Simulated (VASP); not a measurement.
# Ge2Cl3 (Pn-3m) in VASP: single point with PBE

Aim: the single point of Ge2Cl3 with PBE.

All numbers are computed with VASP 6.6.1; they aren't measurements. Logs are shortened: lines on timing, memory, paths and dates and some standing lists are left out, and cuts for length are marked.

## Step 1: The cell of the first run

The structure is cubic, space group Pn-3m (No. 224). Conventional cell: a = 6.542 Å, b = 6.542 Å, c = 6.542 Å, α = 90.00°, β = 90.00°, γ = 90.00°. Within 3.7 Å of Cl (site symmetry -42m) lie 4 Ge at 2.83 Å and 4 Cl at 3.27 Å. Ge (site symmetry -3m) has 6 Cl at 2.83 Å within 3.7 Å.

## Step 2: Single point, PBE

INCAR reads:

```
PREC = Accurate
ENCUT = 500
EDIFF = 1E-6
ISMEAR = -1
SIGMA = 0.0343
LREAL = F
LASPH = T
NELM = 120
ALGO = Normal
ISIF = 2
LWAVE = F
LCHARG = F
GGA = PE
NBANDS = 60
GGA_COMPAT = F
```

KPOINTS reads:

```
regular mesh
0
Gamma
  5 5 5
```

POSCAR reads:

```
Ge2Cl3
1.0
    6.5422580000      0.0000000000      0.0000000000
    0.0000000000      6.5422580000      0.0000000000
    0.0000000000      0.0000000000      6.5422580000
Cl Ge
6 4
Direct
    0.0000000000      0.5000000000      0.5000000000
    0.0000000000      0.5000000000      0.0000000000
    0.5000000000      0.0000000000      0.5000000000
    0.0000000000      0.0000000000      0.5000000000
    0.5000000000      0.0000000000      0.0000000000
    0.5000000000      0.5000000000      0.0000000000
    0.2500000000      0.2500000000      0.2500000000
    0.2500000000      0.7500000000      0.7500000000
    0.7500000000      0.7500000000      0.2500000000
    0.7500000000      0.2500000000      0.7500000000
```

Potentials or basis: VASP PAW PBE potentials, release 64 (Cl, Ge_d).

Started as:

```console
cat potpaw_PBE.64/Cl/POTCAR potpaw_PBE.64/Ge_d/POTCAR > POTCAR
mpirun -np 1 vasp_std > vasp.out
```

OUTCAR:

```text
PREC = Accurate
   ENCUT = 500
   EDIFF = 1E-6
   ISMEAR = -1
   LREAL = F
   LASPH = T
   NELM = 120
   ISIF = 2
   GGA = PE

 ion  position               nearest neighbor table
   1  0.000  0.500  0.500-
   2  0.000  0.500  0.000-
   3  0.500  0.000  0.500-
   4  0.000  0.000  0.500-
   5  0.500  0.000  0.000-
   6  0.500  0.500  0.000-
   7  0.250  0.250  0.250-
   8  0.250  0.750  0.750-
   9  0.750  0.750  0.250-
  10  0.750  0.250  0.750-

  LATTYP: Found a simple cubic cell.
 ALAT       =     6.5422580000

  Lattice vectors:

 A1 = (   6.5422580000,   0.0000000000,   0.0000000000)
 A2 = (   0.0000000000,   6.5422580000,   0.0000000000)
 A3 = (   0.0000000000,   0.0000000000,   6.5422580000)

Analysis of symmetry for initial positions (statically):
=====================================================================
 Subroutine PRICEL returns:
 Original cell was already a primitive cell.

 Routine SETGRP: Setting up the symmetry group for a
 simple cubic supercell.

 Subroutine GETGRP returns: Found 48 space group operations
 (whereof 24 operations were pure point group operations)
 out of a pool of 48 trial point group operations.

The static configuration has the point symmetry T_d .
 The point group associated with its full space group is O_h .

Analysis of symmetry for dynamics (positions and initial velocities):
=====================================================================
 Subroutine PRICEL returns:
 Original cell was already a primitive cell.

 Routine SETGRP: Setting up the symmetry group for a
 simple cubic supercell.

 Subroutine GETGRP returns: Found 48 space group operations
 (whereof 24 operations were pure point group operations)
 out of a pool of 48 trial point group operations.

The dynamic configuration has the point symmetry T_d .
 The point group associated with its full space group is O_h .

 Subroutine INISYM returns: Found 48 space group operations
 (whereof 24 operations are pure point group operations),
 and found     1 'primitive' translations

----------------------------------------------------------------------------------------

[... 95 lines left out ...]
   EDIFFG = 0.1E-04   stopping-criterion for IOM
   NSW    =      0    number of steps for IOM
   IBRION =     -1    ionic relax: 0-MD 1-quasi-New 2-CG
   NFREE  =      0    steps in history (QN), initial steepest desc. (CG)
   ISIF   =      2    stress and relaxation
   ISYM   =      2    0-nonsym 1-usesym 2-fastsym
   POTIM  = 0.5000    time-step for ionic-motion
   TEBEG  =    0.0;   TEEND  =   0.0 temperature during run
   PSTRESS=    0.0 pullay stress
   NELECT =      98.0000    total number of electrons
   NUPDOWN=      -1.0000    fix difference up-down
   EMIN   =  10.00;   EMAX   =-10.00  energy-range for DOS
   EFERMI =   0.00;   METHOD = LEGACY
   ISMEAR =    -1;   SIGMA  =   0.03  broadening in eV -4-tet -1-fermi 0-gaus
   EFERMI_NEDOS =   21; number of points for ismear=-14 and -15
   IALGO  =     38    algorithm
   IMIX   =      4    mixing-type and parameters
     AMIX     =   0.40;   BMIX     =  1.00
     AMIX_MAG =   1.60;   BMIX_MAG =  1.00
  volume/ion in A,a.u.               =      28.00       188.96
  Fermi-wavevector in a.u.,A,eV,Ry     =   1.153690  2.180158 18.109368  1.331001
  Thomas-Fermi vector in A             =   2.290332
   LORBIT       =      0    0 simple, 1 ext, 2 COOP (PROOUT), +10 PAW based schemes
   GGA     = PE    functional components
   LHFCALC =     F    Hartree Fock is set to
   AEXX    =    0.0000 exact exchange contribution
   IVDW    =     0    specifies the selected vdW correction
   LEPSILON=     F    determine dielectric tensor
   LRPA    =     F    only Hartree local field effects (RPA)
 non-spin polarized calculation
  energy-cutoff  :      500.00
  volume of cell :      280.02
 maximum number of plane-waves:      7138
 NGX is ok and might be reduce to    48

 number of electron      97.9999990 magnetization

 Free energy of the ion-electron system (eV)
  ---------------------------------------------------
  ext. energy  EPLUGINS =         0.00000000
  ---------------------------------------------------
  free energy    TOTEN  =       -32.08572016 eV

  energy without entropy =      -32.07213652  energy(sigma->0) =      -32.07892834

 E-fermi :   3.1825     XC(G=0):  -8.3337

 val. band max:        3.1541556145   @ k =   0.4000   0.4000   0.0000
 cond. band min:       3.2800460666   @ k =   0.4000   0.2000   0.0000
 fundamental gap:      0.1258904522
 Fermi energy:         3.1824603519

 k-point     1 :       0.0000    0.0000    0.0000
  band No.  band energies     occupation
      1     -23.0039      2.00000
      2     -23.0039      2.00000
      3     -23.0020      2.00000
      4     -23.0020      2.00000
      5     -23.0020      2.00000
      6     -23.0010      2.00000
[... 619 lines left out ...]
     59       5.6662      0.00000
     60       5.6662      0.00000

------------------------ aborting loop because EDIFF is reached ----------------------------------------

  FORCE on cell =-STRESS in cart. coord.  units (eV):
  Direction    XX          YY          ZZ          XY          YZ          ZX
  --------------------------------------------------------------------------------------
  -------------------------------------------------------------------------------------
  Total       -0.7886434     -0.7886434     -0.7886434      0.0000000     -0.0000000     -0.0000000
  in kB       -4.5124068     -4.5124068     -4.5124068      0.0000000     -0.0000000     -0.0000000
  external PRESSURE =      -4.5124068 kB  Pullay stress =       0.0000000 kB

 VOLUME and BASIS-vectors are now :
 -----------------------------------------------------------------------------
  energy-cutoff  :      500.00
  volume of cell :      280.02
      direct lattice vectors                 reciprocal lattice vectors
     6.542258000  0.000000000  0.000000000     0.152852425  0.000000000  0.000000000
     0.000000000  6.542258000  0.000000000     0.000000000  0.152852425  0.000000000
     0.000000000  0.000000000  6.542258000     0.000000000  0.000000000  0.152852425

 POSITION                                       TOTAL-FORCE (eV/Angst)
 -----------------------------------------------------------------------------------
      0.00000      3.27113      3.27113         0.000000      0.000000      0.000000
      0.00000      3.27113      0.00000        -0.000000     -0.000000      0.000000
      3.27113      0.00000      3.27113         0.000000     -0.000000     -0.000000
      0.00000      0.00000      3.27113        -0.000000     -0.000000      0.000000
      3.27113      0.00000      0.00000        -0.000000     -0.000000      0.000000
      3.27113      3.27113      0.00000         0.000000      0.000000      0.000000
      1.63556      1.63556      1.63556         0.000000     -0.000000     -0.000000
      1.63556      4.90669      4.90669        -0.000000      0.000000      0.000000
      4.90669      4.90669      1.63556        -0.000000      0.000000     -0.000000
      4.90669      1.63556      4.90669         0.000000      0.000000      0.000000
 -----------------------------------------------------------------------------------
    total drift:                                0.000000      0.000000      0.000000

  FREE ENERGIE OF THE ION-ELECTRON SYSTEM (eV)
  ---------------------------------------------------
  free  energy   TOTEN  =       -32.0857201591 eV

  energy  without entropy=      -32.0721365244  energy(sigma->0) =      -32.07892834
```

stdout:

```text
POSCAR found type information on POSCAR ClGe
 POSCAR found :  2 types and      10 ions
 scaLAPACK will be used
 LDA part: xc-table for (Slater+PW92), standard interpolation
 POSCAR, INCAR and KPOINTS ok, starting setup
 FFT: planning ... GRIDC
 FFT: planning ... GRID_SOFT
 FFT: planning ... GRID
 WAVECAR not read
 entering main loop
```

Wall time 3.3 min (1 thread of Intel Xeon 8481C, shared host); peak memory 0.38 GiB.

Results:

```
Free energy            : -32.0857 eV
Pressure               : -0.5 GPa
Band gap on the k mesh : zero (bands 49 and 50 overlap by 0.05 eV)
```

The gap in the log of VASP goes by the Fermi energy; the results here count the filled bands.